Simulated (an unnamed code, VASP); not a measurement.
## Two plane-wave programs on GeSb4Te4

```
Ge Sb Te
1.0
     4.60794    0.00000    0.00000
    -2.30397    3.99059    0.00000
     0.00000    0.00000   15.64617
Ge Sb Te
1 4 4
Direct
  0.00000 0.00000 0.00000
  0.33333 0.66667 0.54586
  0.66667 0.33333 0.45414
  0.66667 0.33333 0.78736
  0.33333 0.66667 0.21264
  0.33333 0.66667 0.90322
  0.66667 0.33333 0.09678
  0.00000 0.00000 0.68674
  0.00000 0.00000 0.31326
```

Change from the starting cell: strain +0.080 along x and y, -0.080 along z, atoms carried along.

Alike in both runs: task single point; functional PBEsol; k mesh 12 × 12 × 4; occupations gaussian, width 0.15 eV; no spin polarisation.

|  | VASP | unnamed code |
| --- | --- | --- |
| version | VASP 6.6.1 | unnamed code |
| potentials or method | VASP PAW PBE potentials, release 64 (Ge_d, Sb, Te) | scalar-relativistic, plane waves, PAW |
| plane-wave cutoff (eV) | 520 | 420 |
| valence electrons in the cell | 58 | 138 |

|  | VASP | unnamed code | unnamed code less VASP |
| --- | --- | --- | --- |
| gap on the k mesh at the Fermi level (eV) | none | none | - |
| pressure (GPa) | -3.7 | -3.7 | -0.03 |
| traceless stress, the component that is largest in VASP (GPa) | 2.72 | 2.75 | +0.032 |
| rms of the force components (eV/Å) | 0.030 | 0.036 | +0.0058 |

VASP's potentials were made for PBE, not for PBEsol. Atom by atom the forces differ by 0.011 eV/Å (rms over components). A gap of «none» marks a metal or a gap that the smearing closes. VASP's potentials hold 58 valence electrons a cell and the unnamed code's 138, so a difference there can come from the potentials and not from the codes.

Neither program's run includes spin-orbit coupling.

How long it took:

|  | VASP | unnamed code |
| --- | --- | --- |
| wall time | not given | 51 s |
| run on | 1 core | 2 threads |
| processor | Intel Xeon 8259CL | Arm Neoverse V1 |
| launch command | `mpirun -np 1 vasp_std > vasp.out` | `dft run input.yaml --threads 2 --pin off --max-ram 5120MiB --backend cpu --events-out ev --progress --plain --runs-dir out` |

Each run was timed once on a host shared with other jobs, which can slow it. A time includes anything else that the run computed. The unnamed code was a development build.
